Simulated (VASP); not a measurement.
# CaO (Fm-3m) in VASP: single point with RPBE

Aim: the single point of CaO with RPBE.

Everything below comes from runs of VASP 6.6.1. Logs are shortened: lines on timing, memory, paths and dates and some standing lists are left out, and cuts for length are marked.

## (1) The cell of the first run

It takes space group Fm-3m (No. 225, cubic). The conventional cell has a = 4.907 Å, b = 4.907 Å, c = 4.907 Å, α = 90.00°, β = 90.00°, γ = 90.00°. Within 3.2 Å of Ca (site symmetry m-3m) lie 6 O at 2.45 Å. Within 3.2 Å of O (site symmetry m-3m) lie 6 Ca at 2.45 Å.

## (2) Single point, RPBE

File INCAR:

```
SYSTEM = CaO
PREC = Accurate
ENCUT = 600
EDIFF = 1E-6
ISMEAR = 0
SIGMA = 0.1
LREAL = .False.
LASPH = .True.
NELM = 120
ALGO = Normal
ISIF = 2
LWAVE = .False.
LCHARG = .True.
GGA = RP
LELF = .True.
LVHAR = .True.
NBANDS = 15
GGA_COMPAT = .False.
```

File KPOINTS:

```
Automatic mesh
0
Gamma
  6 6 6
  0 0 0
```

File POSCAR:

```
CaO
1.0
    0.0000000000      2.4535000000      2.4535000000
    2.4535000000      0.0000000000      2.4535000000
    2.4535000000      2.4535000000      0.0000000000
Ca O
1 1
Direct
    0.0000000000      0.0000000000      0.0000000000
    0.5000000000      0.5000000000      0.5000000000
```

Potentials or basis: VASP PAW PBE potentials, release 64 (Ca_sv, O).

Run with:

```sh
> cat potpaw_PBE.64/Ca_sv/POTCAR potpaw_PBE.64/O/POTCAR > POTCAR
> mpirun -np 1 vasp_std > vasp.out
```

OUTCAR:

```text
SYSTEM = CaO
   PREC = Accurate
   ENCUT = 600
   EDIFF = 1E-6
   ISMEAR = 0
   LREAL = .False.
   LASPH = .True.
   NELM = 120
   ISIF = 2
   GGA = RP

 ion  position               nearest neighbor table
   1  0.000  0.000  0.000-   2 2.45   2 2.45   2 2.45   2 2.45   2 2.45   2 2.45
   2  0.500  0.500  0.500-   1 2.45   1 2.45   1 2.45   1 2.45   1 2.45   1 2.45

  LATTYP: Found a face centered cubic cell.
 ALAT       =     4.9070000000

  Lattice vectors:

 A1 = (   0.0000000000,   2.4535000000,   2.4535000000)
 A2 = (   2.4535000000,   0.0000000000,   2.4535000000)
 A3 = (   2.4535000000,   2.4535000000,   0.0000000000)

Analysis of symmetry for initial positions (statically):
=====================================================================
 Subroutine PRICEL returns:
 Original cell was already a primitive cell.

 Routine SETGRP: Setting up the symmetry group for a
 face centered cubic supercell.

 Subroutine GETGRP returns: Found 48 space group operations
 (whereof 48 operations were pure point group operations)
 out of a pool of 48 trial point group operations.

The static configuration has the point symmetry O_h .

Analysis of symmetry for dynamics (positions and initial velocities):
=====================================================================
 Subroutine PRICEL returns:
 Original cell was already a primitive cell.

 Routine SETGRP: Setting up the symmetry group for a
 face centered cubic supercell.

 Subroutine GETGRP returns: Found 48 space group operations
 (whereof 48 operations were pure point group operations)
 out of a pool of 48 trial point group operations.

The dynamic configuration has the point symmetry O_h .

 Subroutine INISYM returns: Found 48 space group operations
 (whereof 48 operations are pure point group operations),
 and found     1 'primitive' translations

----------------------------------------------------------------------------------------

                                     Primitive cell

  volume of cell :      29.5385

  direct lattice vectors                    reciprocal lattice vectors
     0.000000000  2.453500000  2.453500000    -0.203790503  0.203790503  0.203790503
     2.453500000  0.000000000  2.453500000     0.203790503 -0.203790503  0.203790503
     2.453500000  2.453500000  0.000000000     0.203790503  0.203790503 -0.203790503

  length of vectors
     3.469772975  3.469772975  3.469772975     0.352975506  0.352975506  0.352975506

  position of ions in fractional coordinates (direct lattice)
     0.000000000  0.000000000  0.000000000
     0.500000000  0.500000000  0.500000000

  ion indices of the primitive-cell ions
   primitive index   ion index
                 1           1
                 2           2

----------------------------------------------------------------------------------------

 KPOINTS: Automatic mesh

Automatic generation of k-mesh.
 Grid dimensions read from file:
 generate k-points for:    6    6    6

 Generating k-lattice:

  Cartesian coordinates                     Fractional coordinates (reciprocal lattice)
    -0.033965084  0.033965084  0.033965084     0.166666667  0.000000000  0.000000000
     0.033965084 -0.033965084  0.033965084     0.000000000  0.166666667  0.000000000
     0.033965084  0.033965084 -0.033965084     0.000000000  0.000000000  0.166666667

  Length of vectors
     0.058829251  0.058829251  0.058829251

  Shift w.r.t. Gamma in fractional coordinates (k-lattice)
     0.000000000  0.000000000  0.000000000

 Subroutine IBZKPT returns following result:
 ===========================================

 Found     16 irreducible k-points:

 Following reciprocal coordinates:
            Coordinates               Weight
  0.000000  0.000000  0.000000      1.000000
  0.166667  0.000000  0.000000      8.000000
  0.333333  0.000000  0.000000      8.000000
  0.500000  0.000000  0.000000      4.000000
  0.166667  0.166667  0.000000      6.000000
  0.333333  0.166667  0.000000     24.000000
[... 8 lines left out ...]
 -0.333333  0.333333  0.166667     24.000000
 -0.333333  0.500000  0.166667     12.000000
   k-points           NKPTS =     16   k-points in BZ     NKDIM =     16   number of bands    NBANDS=     15
   number of dos      NEDOS =    301   number of ions     NIONS =      2
   total plane-waves  NPLWV =  21952
   dimension x,y,z NGX =    28 NGY =   28 NGZ =   28
   dimension x,y,z NGXF=    56 NGYF=   56 NGZF=   56
   ions per type =               1   1
   NGX,Y,Z   is equivalent  to a cutoff of  13.42, 13.42, 13.42 a.u.
   NGXF,Y,Z  is equivalent  to a cutoff of  26.83, 26.83, 26.83 a.u.
 SYSTEM =  CaO
   PREC   = accura    normal or accurate (medium, high low for compatibility)
   ISTART =      0    job   : 0-new  1-cont  2-samecut
   ICHARG =      2    charge: 1-file 2-atom 10-const
   ISPIN  =      1    spin polarized calculation?
   LNONCOLLINEAR =      F non collinear calculations
   LSORBIT =      F    spin-orbit coupling
   LASPH  =      T    aspherical Exc in radial PAW
   ENCUT  =  600.0 eV  44.10 Ry    6.64 a.u.   6.93  6.93  6.93*2*pi/ulx,y,z
   NELM   =    120;   NELMIN=  2; NELMDL= -5     # of ELM steps
   EDIFF  = 0.1E-05   stopping-criterion for ELM
   LREAL  =      F    real-space projection
   EDIFFG = 0.1E-04   stopping-criterion for IOM
   NSW    =      0    number of steps for IOM
   IBRION =     -1    ionic relax: 0-MD 1-quasi-New 2-CG
   NFREE  =      0    steps in history (QN), initial steepest desc. (CG)
   ISIF   =      2    stress and relaxation
   ISYM   =      2    0-nonsym 1-usesym 2-fastsym
   POTIM  = 0.5000    time-step for ionic-motion
   TEBEG  =    0.0;   TEEND  =   0.0 temperature during run
   PSTRESS=    0.0 pullay stress
   NELECT =      16.0000    total number of electrons
   NUPDOWN=      -1.0000    fix difference up-down
   EMIN   =  10.00;   EMAX   =-10.00  energy-range for DOS
   EFERMI =   0.00;   METHOD = LEGACY
   ISMEAR =     0;   SIGMA  =   0.10  broadening in eV -4-tet -1-fermi 0-gaus
   EFERMI_NEDOS =   21; number of points for ismear=-14 and -15
   IALGO  =     38    algorithm
   IMIX   =      4    mixing-type and parameters
     AMIX     =   0.40;   BMIX     =  1.00
     AMIX_MAG =   1.60;   BMIX_MAG =  1.00
  volume/ion in A,a.u.               =      14.77        99.67
  Fermi-wavevector in a.u.,A,eV,Ry     =   1.334501  2.521840 24.230504  1.780892
  Thomas-Fermi vector in A             =   2.463277
   LORBIT       =      0    0 simple, 1 ext, 2 COOP (PROOUT), +10 PAW based schemes
   GGA     = RP    functional components
   LHFCALC =     F    Hartree Fock is set to
   AEXX    =    0.0000 exact exchange contribution
   IVDW    =     0    specifies the selected vdW correction
   LEPSILON=     F    determine dielectric tensor
   LRPA    =     F    only Hartree local field effects (RPA)
 non-spin polarized calculation
 Gauss-broadening in eV      SIGMA  =   0.10
  energy-cutoff  :      600.00
  volume of cell :       29.54
 maximum number of plane-waves:      1002
   NGX = 13   NGY = 13   NGZ = 13

 number of electron      16.0000005 magnetization

 Free energy of the ion-electron system (eV)
  ---------------------------------------------------
  ext. energy  EPLUGINS =         0.00000000
  ---------------------------------------------------
  free energy    TOTEN  =       -12.10024379 eV

  energy without entropy =      -12.10024379  energy(sigma->0) =      -12.10024379

 E-fermi :   2.6533     XC(G=0):  -9.8996

 val. band max:        2.1899015441   @ k =   0.0000   0.0000   0.0000
 cond. band min:       5.9402513739   @ k =   0.5000   0.5000   0.0000
 fundamental gap:      3.7503498297
 Fermi energy:         2.6533477762

 k-point     1 :       0.0000    0.0000    0.0000
  band No.  band energies     occupation
      1     -35.8737      2.00000
      2     -16.6212      2.00000
      3     -16.6212      2.00000
      4     -16.6212      2.00000
      5     -13.3177      2.00000
      6       2.1899      2.00000
      7       2.1899      2.00000
      8       2.1899      2.00000
      9       6.5706      0.00000
     10       8.3170      0.00000
     11       8.3170      0.00000
     12       8.3170      0.00000
     13       9.6689      0.00000
     14       9.6689      0.00000
     15      17.0604      0.00000

 k-point     2 :       0.1667    0.0000    0.0000
  band No.  band energies     occupation
      1     -35.8549      2.00000
      2     -16.8696      2.00000
      3     -16.6324      2.00000
      4     -16.6324      2.00000
      5     -13.0476      2.00000
      6       1.3849      2.00000
      7       1.8794      2.00000
      8       1.8794      2.00000
      9       7.6540      0.00000
     10       8.2852      0.00000
     11       8.7334      0.00000
     12       8.7334      0.00000
     13      10.2280      0.00000
     14      10.2280      0.00000
     15      17.7272      0.00000

 k-point     3 :       0.3333    0.0000    0.0000
  band No.  band energies     occupation
      1     -35.8173      2.00000
      2     -17.2858      2.00000
      3     -16.6547      2.00000
      4     -16.6547      2.00000
      5     -12.5847      2.00000
      6       0.2193      2.00000
      7       1.3472      2.00000
      8       1.3472      2.00000
      9       8.5795      0.00000
     10       9.5377      0.00000
     11       9.6807      0.00000
     12       9.6807      0.00000
     13      11.3880      0.00000
     14      11.3880      0.00000
     15      16.7405      0.00000
[... 199 lines left out ...]
 k-point    15 :      -0.3333    0.3333    0.1667
  band No.  band energies     occupation
      1     -35.7809      2.00000
      2     -17.1768      2.00000
      3     -16.8788      2.00000
      4     -16.7715      2.00000
      5     -12.6981      2.00000
      6       0.5737      2.00000
      7       1.1452      2.00000
      8       1.2533      2.00000
      9       8.5810      0.00000
     10       8.5811      0.00000
     11      10.4312      0.00000
     12      10.9059      0.00000
     13      11.7894      0.00000
     14      14.5115      0.00000
     15      15.2459      0.00000

 k-point    16 :      -0.3333    0.5000    0.1667
  band No.  band energies     occupation
      1     -35.7752      2.00000
      2     -17.0203      2.00000
      3     -16.9028      2.00000
      4     -16.8745      2.00000
      5     -12.8773      2.00000
      6       0.9930      2.00000
      7       1.1967      2.00000
      8       1.4037      2.00000
      9       7.2018      0.00000
     10       9.6225      0.00000
     11      10.1088      0.00000
     12      11.3007      0.00000
     13      11.4344      0.00000
     14      14.5662      0.00000
     15      15.1908      0.00000

------------------------ aborting loop because EDIFF is reached ----------------------------------------

  FORCE on cell =-STRESS in cart. coord.  units (eV):
  Direction    XX          YY          ZZ          XY          YZ          ZX
  --------------------------------------------------------------------------------------
  -------------------------------------------------------------------------------------
  Total       -0.1186136     -0.1186136     -0.1186136      0.0000000      0.0000000     -0.0000000
  in kB       -6.4336401     -6.4336401     -6.4336401      0.0000000      0.0000000     -0.0000000
  external PRESSURE =      -6.4336401 kB  Pullay stress =       0.0000000 kB

 VOLUME and BASIS-vectors are now :
 -----------------------------------------------------------------------------
  energy-cutoff  :      600.00
  volume of cell :       29.54
      direct lattice vectors                 reciprocal lattice vectors
     0.000000000  2.453500000  2.453500000    -0.203790503  0.203790503  0.203790503
     2.453500000  0.000000000  2.453500000     0.203790503 -0.203790503  0.203790503
     2.453500000  2.453500000  0.000000000     0.203790503  0.203790503 -0.203790503

 POSITION                                       TOTAL-FORCE (eV/Angst)
 -----------------------------------------------------------------------------------
      0.00000      0.00000      0.00000         0.000000     -0.000000     -0.000000
      2.45350      2.45350      2.45350        -0.000000      0.000000      0.000000
 -----------------------------------------------------------------------------------
    total drift:                                0.000000      0.000000      0.000000

  FREE ENERGIE OF THE ION-ELECTRON SYSTEM (eV)
  ---------------------------------------------------
  free  energy   TOTEN  =       -12.1002437866 eV

  energy  without entropy=      -12.1002437866  energy(sigma->0) =      -12.10024379
```

Wall time 10 s (1 thread of Intel Xeon 8481C, shared host); peak memory 0.16 GiB.

What came out:

* Free energy: -12.1002 eV
* Pressure: -0.6 GPa
* Band gap on the k mesh: 3.75 eV (least direct gap 4.13 eV)

Caveat: the PAW data sets were made with another functional, which shifts forces and pressure a little. RPBE gaps usually lie below the measured ones, often by a third to a half.
